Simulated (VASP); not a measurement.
# Sn3O2 (R-3m) in VASP: single point with PBE

Aim: the single point of Sn3O2 with PBE.

Program: VASP 6.6.1. These are calculated values, not measurements. Logs are shortened: lines on timing, memory, paths and dates and some standing lists are left out, and cuts for length are marked.

### Step 1. The cell of the first run

Symmetry: R-3m, No. 166, trigonal system. The conventional cell has a = 5.940 Å, b = 5.940 Å, c = 10.804 Å, α = 90.00°, β = 90.00°, γ = 120.00°. Within 3.3 Å of Sn (site symmetry 2/m) lie 4 O at 2.49 to 2.97 Å and 4 Sn at 2.97 Å. Within 4.0 Å of O (site symmetry -3m) lie 12 Sn at 2.97 to 3.99 Å and 6 O at 3.87 Å. Within 3.3 Å of O (site symmetry -3m) lie 6 Sn at 2.49 Å.

The cell was generated, and may not be a known phase.

### Step 2. Single point, PBE

Input file INCAR:

```
PREC     = Accurate       # precision mode
ENCUT    = 600            # plane-wave cutoff, eV
EDIFF    = 1E-6           # SCF threshold, eV
ISMEAR   = 0              # smearing method
SIGMA    = 0.2            # smearing width, eV
LREAL    = False          # projectors in reciprocal space
LASPH    = True           # aspherical terms in the spheres
NELM     = 120            # most SCF steps
ALGO     = Normal         # electronic algorithm
ISIF     = 2              # what is computed and relaxed
LWAVE    = False          # write WAVECAR
LCHARG   = False          # write CHGCAR
GGA      = PE             # functional
NBANDS   = 35             # bands
GGA_COMPAT= False
```

Input file KPOINTS:

```
regular mesh
0
Gamma
  4 4 4
```

Input file POSCAR:

```
Sn3O2
1.0
    2.9698316720      1.7146331164      3.6012833053
   -2.9698316720      1.7146331164      3.6012833053
    0.0000000000     -3.4292662295      3.6012833069
Sn O
3 2
Direct
    0.0000000000      0.0000000000      0.5000000000
    0.5000000000      0.0000000000      0.0000000000
    0.0000000000      0.5000000000      0.0000000000
    0.5000000000      0.5000000000      0.5000000000
    0.0000000000      0.0000000000      0.0000000000
```

Potentials or basis: VASP PAW PBE potentials, release 64 (Sn_d, O).

Run with:

```bash
$ cat potpaw_PBE.64/Sn_d/POTCAR potpaw_PBE.64/O/POTCAR > POTCAR
$ mpirun -np 1 vasp_std > vasp.out
```

OUTCAR:

```text
PREC = Accurate
   ENCUT = 600
   EDIFF = 1E-6
   ISMEAR = 0
   LREAL = False
   LASPH = True
   NELM = 120
   ISIF = 2
   GGA = PE

 ion  position               nearest neighbor table
   1  0.000  0.000  0.500-   5 2.49   5 2.49   3 2.97   2 2.97   3 2.97   2 2.97
   2  0.500  0.000  0.000-   5 2.49   5 2.49   3 2.97   3 2.97   1 2.97   1 2.97
   3  0.000  0.500  0.000-   5 2.49   5 2.49   2 2.97   2 2.97   1 2.97   1 2.97
   4  0.500  0.500  0.500-
   5  0.000  0.000  0.000-   2 2.49   3 2.49   3 2.49   2 2.49   1 2.49   1 2.49

  LATTYP: Found a trigonal (rhomboedric) cell.
 ALAT       =     4.9728370503
 COS(alpha) =     0.2866786750

  Lattice vectors:

 A1 = (   2.9698316720,   1.7146331164,   3.6012833053)
 A2 = (  -2.9698316720,   1.7146331164,   3.6012833053)
 A3 = (   0.0000000000,  -3.4292662295,   3.6012833069)

Analysis of symmetry for initial positions (statically):
=====================================================================
 Subroutine PRICEL returns:
 Original cell was already a primitive cell.

 Routine SETGRP: Setting up the symmetry group for a
 trigonal (rhombohedral) supercell.

 Subroutine GETGRP returns: Found 12 space group operations
 (whereof 12 operations were pure point group operations)
 out of a pool of 12 trial point group operations.

The static configuration has the point symmetry D_3d.

Analysis of symmetry for dynamics (positions and initial velocities):
=====================================================================
 Subroutine PRICEL returns:
 Original cell was already a primitive cell.

 Routine SETGRP: Setting up the symmetry group for a
 trigonal (rhombohedral) supercell.

 Subroutine GETGRP returns: Found 12 space group operations
 (whereof 12 operations were pure point group operations)
 out of a pool of 12 trial point group operations.

The dynamic configuration has the point symmetry D_3d.

 Subroutine INISYM returns: Found 12 space group operations
 (whereof 12 operations are pure point group operations),
 and found     1 'primitive' translations

----------------------------------------------------------------------------------------

                                     Primitive cell

  volume of cell :     110.0301

  direct lattice vectors                    reciprocal lattice vectors
     2.969831672  1.714633116  3.601283305     0.168359710  0.097202524  0.092559597
    -2.969831672  1.714633116  3.601283305    -0.168359710  0.097202524  0.092559597
     0.000000000 -3.429266230  3.601283307     0.000000000 -0.194405048  0.092559598

  length of vectors
     4.972837050  4.972837050  4.972837050     0.215315122  0.215315122  0.215315122

  position of ions in fractional coordinates (direct lattice)
     0.000000000  0.000000000  0.500000000
     0.500000000  0.000000000  0.000000000
     0.000000000  0.500000000  0.000000000
     0.500000000  0.500000000  0.500000000
     0.000000000  0.000000000  0.000000000

  ion indices of the primitive-cell ions
   primitive index   ion index
                 1           1
                 2           2
                 3           3
                 4           4
                 5           5

----------------------------------------------------------------------------------------

 KPOINTS: regular mesh

Automatic generation of k-mesh.
 Grid dimensions read from file:
 generate k-points for:    4    4    4

 Generating k-lattice:

  Cartesian coordinates                     Fractional coordinates (reciprocal lattice)
     0.042089928  0.024300631  0.023139899     0.250000000  0.000000000  0.000000000
    -0.042089928  0.024300631  0.023139899     0.000000000  0.250000000  0.000000000
     0.000000000 -0.048601262  0.023139899     0.000000000  0.000000000  0.250000000

  Length of vectors
     0.053828781  0.053828781  0.053828781

  Shift w.r.t. Gamma in fractional coordinates (k-lattice)
     0.000000000  0.000000000  0.000000000

 Subroutine IBZKPT returns following result:
 ===========================================

 Found     13 irreducible k-points:

 Following reciprocal coordinates:
            Coordinates               Weight
  0.000000  0.000000  0.000000      1.000000
  0.250000 -0.000000  0.000000      6.000000
  0.500000 -0.000000  0.000000      3.000000
  0.250000  0.250000  0.000000      6.000000
  0.500000  0.250000  0.000000     12.000000
 -0.250000  0.250000  0.000000      6.000000
  0.500000  0.500000  0.000000      3.000000
  0.250000  0.250000  0.250000      2.000000
  0.500000  0.250000  0.250000      6.000000
 -0.250000  0.250000  0.250000      6.000000
  0.500000  0.500000  0.250000      6.000000
 -0.250000  0.500000  0.250000      6.000000
  0.500000  0.500000  0.500000      1.000000
   k-points           NKPTS =     13   k-points in BZ     NKDIM =     13   number of bands    NBANDS=     35
   number of dos      NEDOS =    301   number of ions     NIONS =      5
   total plane-waves  NPLWV =  64000
   dimension x,y,z NGX =    40 NGY =   40 NGZ =   40
   dimension x,y,z NGXF=    80 NGYF=   80 NGZF=   80
   ions per type =               3   2
   NGX,Y,Z   is equivalent  to a cutoff of  13.37, 13.37, 13.37 a.u.
   NGXF,Y,Z  is equivalent  to a cutoff of  26.74, 26.74, 26.74 a.u.
 SYSTEM =  unknown system
   PREC   = accura    normal or accurate (medium, high low for compatibility)
   ISTART =      0    job   : 0-new  1-cont  2-samecut
   ICHARG =      2    charge: 1-file 2-atom 10-const
   ISPIN  =      1    spin polarized calculation?
   LNONCOLLINEAR =      F non collinear calculations
   LSORBIT =      F    spin-orbit coupling
   LASPH  =      T    aspherical Exc in radial PAW
   ENCUT  =  600.0 eV  44.10 Ry    6.64 a.u.   9.93  9.93  9.93*2*pi/ulx,y,z
   NELM   =    120;   NELMIN=  2; NELMDL= -5     # of ELM steps
   EDIFF  = 0.1E-05   stopping-criterion for ELM
   LREAL  =      F    real-space projection
   EDIFFG = 0.1E-04   stopping-criterion for IOM
   NSW    =      0    number of steps for IOM
   IBRION =     -1    ionic relax: 0-MD 1-quasi-New 2-CG
   NFREE  =      0    steps in history (QN), initial steepest desc. (CG)
   ISIF   =      2    stress and relaxation
   ISYM   =      2    0-nonsym 1-usesym 2-fastsym
   POTIM  = 0.5000    time-step for ionic-motion
   TEBEG  =    0.0;   TEEND  =   0.0 temperature during run
   PSTRESS=    0.0 pullay stress
   NELECT =      54.0000    total number of electrons
   NUPDOWN=      -1.0000    fix difference up-down
   EMIN   =  10.00;   EMAX   =-10.00  energy-range for DOS
   EFERMI =   0.00;   METHOD = LEGACY
   ISMEAR =     0;   SIGMA  =   0.20  broadening in eV -4-tet -1-fermi 0-gaus
   EFERMI_NEDOS =   21; number of points for ismear=-14 and -15
   IALGO  =     38    algorithm
   IMIX   =      4    mixing-type and parameters
     AMIX     =   0.40;   BMIX     =  1.00
     AMIX_MAG =   1.60;   BMIX_MAG =  1.00
  volume/ion in A,a.u.               =      22.01       148.50
  Fermi-wavevector in a.u.,A,eV,Ry     =   1.291325  2.440250 22.687990  1.667520
  Thomas-Fermi vector in A             =   2.423102
   LORBIT       =      0    0 simple, 1 ext, 2 COOP (PROOUT), +10 PAW based schemes
   GGA     = PE    functional components
   LHFCALC =     F    Hartree Fock is set to
   AEXX    =    0.0000 exact exchange contribution
   IVDW    =     0    specifies the selected vdW correction
   LEPSILON=     F    determine dielectric tensor
   LRPA    =     F    only Hartree local field effects (RPA)
 non-spin polarized calculation
 Gauss-broadening in eV      SIGMA  =   0.20
  energy-cutoff  :      600.00
  volume of cell :      110.03
 maximum number of plane-waves:      3690
   NGX = 19   NGY = 19   NGZ = 19

 number of electron      53.9999992 magnetization

 Free energy of the ion-electron system (eV)
  ---------------------------------------------------
  ext. energy  EPLUGINS =         0.00000000
  ---------------------------------------------------
  free energy    TOTEN  =       -21.93635756 eV

  energy without entropy =      -21.91420059  energy(sigma->0) =      -21.92527908

 E-fermi :   5.7479     XC(G=0):  -9.6913

 val. band max:        5.6285577315   @ k =  -0.2500   0.5000   0.2500
 cond. band min:       5.8924403163   @ k =  -0.2500   0.2500   0.0000
 fundamental gap:      0.2638825848
 Fermi energy:         5.7479214233

 k-point     1 :       0.0000    0.0000    0.0000
  band No.  band energies     occupation
      1     -16.3710      2.00000
      2     -16.2692      2.00000
      3     -16.2566      2.00000
      4     -16.2566      2.00000
      5     -16.0636      2.00000
      6     -16.0585      2.00000
[... 27 lines left out ...]
     34      11.5069      0.00000
     35      11.5069      0.00000

 k-point     2 :       0.2500   -0.0000    0.0000
  band No.  band energies     occupation
      1     -16.3143      2.00000
      2     -16.2507      2.00000
      3     -16.2118      2.00000
      4     -16.1908      2.00000
      5     -16.0565      2.00000
      6     -16.0461      2.00000
[... 27 lines left out ...]
     34      11.2569      0.00000
     35      12.2413      0.00000

 k-point     3 :       0.5000   -0.0000    0.0000
  band No.  band energies     occupation
      1     -16.2696      2.00000
      2     -16.2103      2.00000
      3     -16.0994      2.00000
      4     -16.0521      2.00000
      5     -16.0416      2.00000
      6     -16.0386      2.00000
[... 27 lines left out ...]
     34      10.5662      0.00000
     35      11.6695      0.00000
[... 305 lines left out ...]
 k-point    12 :      -0.2500    0.5000    0.2500
  band No.  band energies     occupation
      1     -16.2072      2.00000
      2     -16.1977      2.00000
      3     -16.0998      2.00000
      4     -16.0779      2.00000
      5     -16.0593      2.00000
      6     -16.0538      2.00000
[... 27 lines left out ...]
     34      11.6888      0.00000
     35      11.9289      0.00000

 k-point    13 :       0.5000    0.5000    0.5000
  band No.  band energies     occupation
      1     -16.3148      2.00000
      2     -16.2517      2.00000
      3     -16.2517      2.00000
      4     -16.1261      2.00000
      5     -16.0636      2.00000
      6     -16.0625      2.00000
[... 27 lines left out ...]
     34      13.5681      0.00000
     35      14.6294      0.00000

------------------------ aborting loop because EDIFF is reached ----------------------------------------

  FORCE on cell =-STRESS in cart. coord.  units (eV):
  Direction    XX          YY          ZZ          XY          YZ          ZX
  --------------------------------------------------------------------------------------
  -------------------------------------------------------------------------------------
  Total        0.0251513      0.0251513     -0.2459631      0.0000000     -0.0000000      0.0000000
  in kB        0.3662354      0.3662354     -3.5815328      0.0000000     -0.0000000      0.0000000
  external PRESSURE =      -0.9496874 kB  Pullay stress =       0.0000000 kB

 VOLUME and BASIS-vectors are now :
 -----------------------------------------------------------------------------
  energy-cutoff  :      600.00
  volume of cell :      110.03
      direct lattice vectors                 reciprocal lattice vectors
     2.969831672  1.714633116  3.601283305     0.168359710  0.097202524  0.092559597
    -2.969831672  1.714633116  3.601283305    -0.168359710  0.097202524  0.092559597
     0.000000000 -3.429266230  3.601283307     0.000000000 -0.194405048  0.092559598

 POSITION                                       TOTAL-FORCE (eV/Angst)
 -----------------------------------------------------------------------------------
      0.00000     -1.71463      1.80064         0.000000     -0.000000     -0.000000
      1.48492      0.85732      1.80064        -0.000000      0.000000     -0.000000
     -1.48492      0.85732      1.80064        -0.000000     -0.000000      0.000000
      0.00000      0.00000      5.40192         0.000000      0.000000      0.000000
      0.00000      0.00000      0.00000         0.000000     -0.000000      0.000000
 -----------------------------------------------------------------------------------
    total drift:                               -0.000000      0.000000     -0.000000

  FREE ENERGIE OF THE ION-ELECTRON SYSTEM (eV)
  ---------------------------------------------------
  free  energy   TOTEN  =       -21.9363575618 eV

  energy  without entropy=      -21.9142005947  energy(sigma->0) =      -21.92527908
```

Wall time 69 s (1 thread of Intel Xeon 8481C, shared host); peak memory 0.26 GiB.

What came out:

```
Free energy            : -21.9364 eV
Pressure               : -0.1 GPa
Band gap on the k mesh : zero (bands 27 and 28 overlap by 0.26 eV)
```

Stress tensor (GPa, compression positive):
```
 0.04  0.00  0.00
 0.00  0.04  0.00
 0.00  0.00 -0.36
```

Caveat: semilocal functionals underestimate gaps, and a narrow one can read as zero; spin-orbit coupling is left out, which moves the levels of the heavy elements.

The gap in the log of VASP goes by the Fermi energy; the results here count the filled bands.